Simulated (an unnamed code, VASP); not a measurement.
## One calculation of Ga2O3, two programs

File INCAR:

```
SYSTEM = Ga2O3
PREC     = Accurate       ! precision mode
ENCUT    = 600            ! plane-wave cutoff, eV
EDIFF    = 1E-6           ! SCF threshold, eV
ISMEAR   = 0              ! smearing method
SIGMA    = 0.05           ! smearing width, eV
LREAL    = .False.        ! projectors in reciprocal space
LASPH    = .True.         ! aspherical terms in the spheres
NELM     = 120            ! most SCF steps
ALGO     = Normal         ! electronic algorithm
ISIF     = 2              ! what is computed and relaxed
LWAVE    = .False.        ! write WAVECAR
LCHARG   = .False.        ! write CHGCAR
GGA      = PE             ! functional
NBANDS   = 55             ! bands
GGA_COMPAT= .False.
```

KPOINTS

```
regular mesh
0
Gamma
  6 6 6
  0 0 0
```

The input POSCAR:

```
Ga2O3
1.0
    2.5287245564      1.4599598033      4.5410352127
   -2.5287245564      1.4599598033      4.5410352127
    0.0000000000     -2.9199196066      4.5410352127
Ga O
4 6
Direct
    0.3485282838      0.3485282838      0.3485282838
    0.1367907760      0.1367907760      0.1367907760
    0.6514717162      0.6514717162      0.6514717162
    0.8632092240      0.8632092240      0.8632092240
    0.5512559652      0.9449092988      0.2539562674
    0.2539562674      0.5512559652      0.9449092988
    0.9449092988      0.2539562674      0.5512559652
    0.4487440348      0.0550907012      0.7460437326
    0.7460437326      0.4487440348      0.0550907012
    0.0550907012      0.7460437326      0.4487440348
```

Input for the unnamed code:

```yaml
crystal:
  lattice:
    - [2.5287245564, 1.4599598033, 4.5410352127]
    - [-2.5287245564, 1.4599598033, 4.5410352127]
    - [0.0, -2.9199196066, 4.5410352127]
  atoms:
    - { symbol: Ga, position: [0.3485282838, 0.3485282838, 0.3485282838] }
    - { symbol: Ga, position: [0.136790776, 0.136790776, 0.136790776] }
    - { symbol: Ga, position: [0.6514717162, 0.6514717162, 0.6514717162] }
    - { symbol: Ga, position: [0.863209224, 0.863209224, 0.863209224] }
    - { symbol: O, position: [0.5512559652, 0.9449092988, 0.2539562674] }
    - { symbol: O, position: [0.2539562674, 0.5512559652, 0.9449092988] }
    - { symbol: O, position: [0.9449092988, 0.2539562674, 0.5512559652] }
    - { symbol: O, position: [0.4487440348, 0.0550907012, 0.7460437326] }
    - { symbol: O, position: [0.7460437326, 0.4487440348, 0.0550907012] }
    - { symbol: O, position: [0.0550907012, 0.7460437326, 0.4487440348] }
basis:
  ecutwfc: 420
kpoints:
  mp_grid: { grid: [6, 6, 6] }
hamiltonian:
  xc: pbe
scf:
  occupations: { method: gaussian, width: 0.05 }
output:
  forces: true
  eigenvalues: true
  stress: true
accuracy: medium
```

Alike in both runs: task single point; functional PBE; k mesh 6 × 6 × 6; occupations gaussian, width 0.05 eV; no spin polarisation.

|  | VASP | unnamed code |
| --- | --- | --- |
| version | VASP 6.6.1 | unnamed code |
| potentials or method | VASP PAW PBE potentials, release 64 (Ga_d, O) | scalar-relativistic, plane waves, PAW |
| plane-wave cutoff (eV) | 600 | 420 |
| valence electrons in the cell | 88 | 88 |

```tsv
	VASP	unnamed code	unnamed code less VASP
gap on the k mesh at the Fermi level (eV)	2.38	2.39	+0.008
pressure (GPa)	1.3	0.7	-0.62
traceless stress, the component that is largest in VASP (GPa)	0.02	0.11	+0.092
rms of the force components (eV/Å)	0.202	0.196	-0.0064
```

Atom by atom the forces differ by 0.009 eV/Å (rms over components).

Time and hardware:

|  | unnamed code | VASP |
| --- | --- | --- |
| wall time | 6.5 s | not given |
| run on | 2 threads | 1 core |
| processor | Intel Xeon Platinum 8259CL (Skylake/Cascade Lake) | virtual AMD Turin |
| launch command | `dft run input.yaml --threads 2 --pin off --max-ram 5120MiB --backend cpu --events-out ev --progress --plain --runs-dir out` | `mpirun -np 1 vasp_std > vasp.out` |

Each run was timed once on a shared host, so it is rough. A time includes anything else that the run computed. The unnamed code was a development build.
